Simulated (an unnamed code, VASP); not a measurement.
**Al3BN2 in VASP and in the unnamed code**

```
Al B N
1.0
    -1.59156    1.59156    6.75298
     1.59156   -1.59156    6.75298
     1.59156    1.59156   -6.75298
Al B N
3 1 2
Direct
  0.67099 0.67099 0.00000
  0.00000 0.00000 0.00000
  0.32901 0.32901 0.00000
  0.50000 0.50000 0.00000
  0.83234 0.83234 0.00000
  0.16766 0.16766 0.00000
```

Change from the starting cell: species swapped into the Na3BrCl2 type (I4/mmm, No. 139).

Alike in both runs: task relaxation of cell and atoms; functional PBE; k mesh 5 × 5 × 5; occupations gaussian, width 0.15 eV; no spin polarisation.

```csv
,VASP,unnamed code
version,VASP 6.6.1,unnamed code
potentials or method,"VASP PAW PBE potentials, release 64 (Al, B, N), cutoff 600 eV","scalar-relativistic, plane waves, PAW"
valence electrons in the cell,22,22
```

VASP gave:

* gap on the k mesh at the Fermi level, each at its own relaxed structure (eV): none
* relaxed volume (Å³/atom): 9.56
* relaxed cell length with the largest relative difference (Å): 6.811

Task: Which values does the unnamed code return?

Result: gap on the k mesh at the Fermi level, each at its own relaxed structure (eV): none; relaxed volume (Å³/atom): 9.53; relaxed cell length with the largest relative difference (Å): 6.797.

A gap of «none» marks a metal or a gap that the smearing closes.

The k mesh is coarse, so the values compare programs but aren't converged. Noted on VASP's run: the volume moved by over 15 %.

Cost of the runs:

|  | VASP | unnamed code |
| --- | --- | --- |
| wall time | not given | 22 s |
| run on | 1 core | 1 thread |
| processor | Intel Xeon 6975P-C (Granite Rapids) | Intel Xeon at 2.5 GHz (Skylake/Cascade Lake) |
| launch command | `mpirun -np 1 vasp_std > vasp.out` | `dft run input.yaml --threads 1 --pin off --max-ram 2560MiB --backend cpu --events-out ev --progress --plain --runs-dir out` |

Each run was timed once on a host shared with other jobs, which can slow it. The unnamed code's time covers its whole relaxation, of 7 steps. The unnamed code was a development build. These times show the scale of the cost.
